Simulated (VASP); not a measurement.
Here is a VASP 6.6.1 calculation.

Contents of INCAR:

```
ALGO = Normal
EDIFF = 1E-8
ENCUT = 600
IBRION = 6
ISIF = 3
ISMEAR = 0
LASPH = T
LCHARG = F
LREAL = F
LWAVE = F
NBANDS = 12
NELM = 80
NFREE = 2
NSW = 1
POTIM = 0.015
PREC = Accurate
SIGMA = 0.01
```

KPOINTS

```
k-points
0
Gamma
  8 8 8
```

The input POSCAR:

```
LiCl
1.0
    0.0000000000      2.5603000000      2.5603000000
    2.5603000000      0.0000000000      2.5603000000
    2.5603000000      2.5603000000      0.0000000000
Li Cl
1 1
Direct
    0.0000000000      0.0000000000      0.0000000000
    0.5000000000      0.5000000000      0.5000000000
```

Potentials or basis: VASP PAW LDA potentials, release 64 (Li_sv, Cl).

The run is started by

```sh
$ cat potpaw_LDA.64/Li_sv/POTCAR potpaw_LDA.64/Cl/POTCAR > POTCAR
$ mpirun -np 1 vasp_std > vasp.out
```

(1) Estimate the elastic constants C11, C12, C44.

(2) Predict the Voigt bulk modulus.

(3) What does it give for the highest phonon frequency at Γ, LO-TO splitting left out?

## Answers

(1) 46, 17, 24 GPa.

(2) 26 GPa.

(3) 165 cm⁻¹.

Pressure term: the cell is under a tension of 3.2 GPa (a pressure of −3.2 GPa), the mean of the first three numbers on the first "in kB" line of OUTCAR. By convention, VASP's IBRION = 6 tables give the curvature of the energy in logarithmic strain, while the moduli and stability follow from the slopes of stress against strain. In a stressed cell the two differ by the pressure in the nine constants of the upper-left block (C11, C12, …, C33). So 3.2 GPa was taken from those nine, and the others, such as C44, are unchanged. That makes C11 46 GPa in place of 49, and the Voigt bulk modulus 26 GPa in place of 30.

Caveat: the cell is under stress, which shifts elastic constants; the cutoff is under 1.25 times the usual one of these potentials, so pressure, stress and relaxed cells hold a basis-set (Pulay) error.

Cost: the LDA elastic-constant run behind this (2 atoms in its input) took 10 min on one MPI rank of Intel Xeon Platinum 8488C (Sapphire Rapids). The host was shared, so the time is rough.
